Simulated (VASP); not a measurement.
Input of a VASP 6.6.1 run:

INCAR

```
  PREC = Accurate
  ENCUT = 520
  EDIFF = 1E-6
  ISMEAR = 0
  SIGMA = 0.05
  LREAL = F
  LASPH = T
  NELM = 60
  ALGO = Normal
  ISIF = 2
  LWAVE = F
  LCHARG = T
  GGA = PE
  LELF = T
  LVHAR = T
  NBANDS = 66
```

The input KPOINTS:

```
regular mesh
0
Gamma
  10 10 2
```

File POSCAR:

```
GaN
1.0
    2.2535006075     -2.2535006075      0.0000000000
    2.2535006075      0.0000000000     -2.2535006075
   10.5161859350      8.2629106775      8.2629106775
Ga N
6 6
Direct
    0.6458465267      0.6458465267      0.0624666667
   -0.2985701400     -0.2985701400      0.8958000000
    0.2569631933      0.2569631933      0.2291333333
    0.4791965267      0.4791965267      0.5624666667
   -0.1319201400     -0.1319201400      0.3958000000
    0.0903131933      0.0903131933      0.7291333333
    0.5208590267      0.5208590267      0.4374666667
    0.9097423600      0.9097423600      0.2708000000
    0.1319756933      0.1319756933      0.6041333333
    0.3542090267      0.3542090267      0.9374666667
   -0.2569076400     -0.2569076400      0.7708000000
    0.2986256933      0.2986256933      0.1041333333
```

Potentials or basis: VASP PAW PBE potentials, release 64 (Ga_d, N).

The run is started by

```bash
$ cat potpaw_PBE.64/Ga_d/POTCAR potpaw_PBE.64/N/POTCAR > POTCAR
$ mpirun -np 1 vasp_std > vasp.out
```

Question: What does it give for the largest force?

Answer: 0.993 eV/Å.

Question: Estimate the band gap on the k mesh.

Answer: 0.82 eV, indirect (least direct gap 0.83 eV).

Question: Predict the pressure.

Answer: 5.3 GPa.

Stress tensor (GPa, compression positive):
```
5.30 3.04 3.04
3.04 5.30 3.04
3.04 3.04 5.30
```

A k mesh can miss the band edges.

Timing: the PBE single point behind this (12 atoms in its input) needed 9.2 min on one MPI rank of Intel Xeon Platinum 8488C (Sapphire Rapids). The host was shared, so the time is rough.
